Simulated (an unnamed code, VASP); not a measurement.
Two plane-wave programs on W

File INCAR:

```
  ALGO = Normal
  EDIFF = 1E-6
  ENCUT = 520
  GGA = PE
  ISIF = 2
  ISMEAR = -1
  LASPH = True
  LCHARG = True
  LELF = True
  LREAL = False
  LVHAR = True
  LWAVE = False
  NBANDS = 36
  NELM = 60
  PREC = Accurate
  SIGMA = 0.1
```

File KPOINTS:

```
k-points
0
Gamma
  15 15 4
```

The input POSCAR:

```
W
1.0
    2.8585782830      0.0000000000      0.0000000000
   -1.4292891415      2.4756014117      0.0000000000
    0.0000000000      0.0000000000     10.0716526292
W
4
Direct
    0.0000000000      0.0000000000      1.0000000000
    0.0000000000      0.0000000000      0.5000000000
    0.3333333333      0.6666666667      0.2500000000
    0.6666666667      0.3333333333      0.7500000000
```

Input for the unnamed code:

```yaml
crystal:
  lattice:
    - [2.858578283, 0.0, 0.0]
    - [-1.4292891415, 2.4756014117, 0.0]
    - [0.0, 0.0, 10.0716526292]
  atoms:
    - { symbol: W, position: [0.0, 0.0, 1.0] }
    - { symbol: W, position: [0.0, 0.0, 0.5] }
    - { symbol: W, position: [0.3333333333, 0.6666666667, 0.25] }
    - { symbol: W, position: [0.6666666667, 0.3333333333, 0.75] }
hamiltonian:
  xc: pbe
  pseudopotentials:
    kind: paw
    paw:
      W: "pseudopotentials/W.paw"
basis:
  ecutwfc: 420
  fft_grid_basis: typed
kpoints:
  mp_grid: { grid: [15, 15, 4], shift: [0, 0, 0] }
magnetization:
  spin_polarized: false
scf:
  occupations: { method: fermi_dirac, width: 0.1 }
  lower_state_search: "off"
output:
  stress: true
```

Alike in both runs: task single point; functional PBE; k mesh 15 × 15 × 4; occupations fermi-dirac, width 0.1 eV; no spin polarisation.

|  | VASP | unnamed code |
| --- | --- | --- |
| version | VASP 6.6.1 | unnamed code |
| potentials or method | VASP PAW PBE potentials, release 64 (W_sv) | plane waves (420 eV) with PAW, scalar-relativistic |
| plane-wave cutoff (eV) | 520 | 420 |
| valence electrons in the cell | 56 | 56 |

|  | VASP | unnamed code | unnamed code less VASP |
| --- | --- | --- | --- |
| pressure (GPa) | -18.3 | -18.5 | -0.24 |
| traceless stress, the component that is largest in VASP (GPa) | 1.81 | 1.87 | +0.060 |

Spin-orbit coupling is off throughout.

Cost of the runs:

- unnamed code: 11 s of wall time on 1 thread of an Intel Xeon Platinum 8259CL (Skylake/Cascade Lake), started by `dft run input.yaml --threads 1 --pin off --max-ram 3584MiB --backend cpu --events-out ev --progress --plain --runs-dir out`.

Each run was timed once on a shared host, so it is rough. A time includes anything else that the run computed. The unnamed code was a development build. These times show the scale of the cost.
